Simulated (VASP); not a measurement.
A run of VASP 6.6.1:

Contents of INCAR:

```
SYSTEM = C
PREC = Accurate ; ENCUT = 520
EDIFF = 1E-6 ; ISMEAR = 0
SIGMA = 0.05 ; LREAL = .FALSE.
LASPH = .TRUE. ; NELM = 100
ALGO = Normal ; ISIF = 2
LWAVE = .FALSE. ; LCHARG = .TRUE.
GGA = PE ; IVDW = 12
LELF = .TRUE. ; LVHAR = .TRUE.
NBANDS = 11
```

KPOINTS

```
regular mesh
0
G
  15 15 15
  0 0 0
```

The input POSCAR:

```
C
1.0
    1.2324809262      0.7115731945      3.3609366220
   -1.2324809262      0.7115731945      3.3609366220
    0.0000000000     -1.4231463891      3.3609366220
C
2
Direct
    0.1560108344      0.1560108344      0.1665508604
    0.8439891656      0.8439891656      0.8334491396
```

Potentials or basis: VASP PAW PBE potentials, release 64 (C).

Run with:

```bash
$ cat potpaw_PBE.64/C/POTCAR > POTCAR
$ mpirun -np 1 vasp_std > vasp.out
```

Hardware: 1 thread of Intel(R) Xeon(R) Platinum 8488C (Sapphire Rapids) (shared host).

**Question.** How long does it take, and how much memory?

**Answer.** Wall time 2.8 min on 1 thread of Intel(R) Xeon(R) Platinum 8488C (Sapphire Rapids), with other jobs on the host, peak memory 0.27 GiB. Counts: scf iterations 12, k points 904.
